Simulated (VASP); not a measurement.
**Re: single point with LDA**

The system is Re.

```
Re
1.0
     2.73667    0.00000    0.00000
    -1.36834    2.37003    0.00000
     0.00000    0.00000    4.41923
Re
2
Direct
  0.33333 0.66667 0.25000
  0.66667 0.33333 0.75000
```

- Program: VASP 6.6.1
- Task: single point
- Functional: LDA
- Potentials or basis: VASP PAW LDA potentials, release 64 (Re)
- Cutoff: 600 eV
- k mesh: 8 × 8 × 5
- Occupations: fermi-dirac, width 0.05 eV
- Spin: no spin polarisation

The pressure is 1.7 GPa and the band gap on the k mesh is zero (bands 7 and 8 overlap by 2.96 eV).

Stress tensor (GPa, compression positive):
```
1.61 0.00 0.00
0.00 1.61 0.00
0.00 0.00 1.81
```

Levels at points of the mesh, in eV from the Fermi level:
| k point | band 4 | band 5 | band 6 | band 7 | band 8 | band 9 | band 10 | band 11 |
| --- | --- | --- | --- | --- | --- | --- | --- | --- |
| (0.00, 0.00, 0.00) | -1.67 | -1.66 | -0.80 | -0.80 | 0.18 | 0.18 | 0.82 | 3.48 |
| (0.50, 0.00, 0.00) | -2.03 | -1.65 | -1.39 | -0.60 | 4.12 | 4.55 | 4.68 | 6.33 |

Wall time 10 s on 1 thread of Intel Xeon 8481C (shared host), peak memory 0.15 GiB.

Caveat: spin-orbit coupling is left out, which moves the levels of the heavy elements.
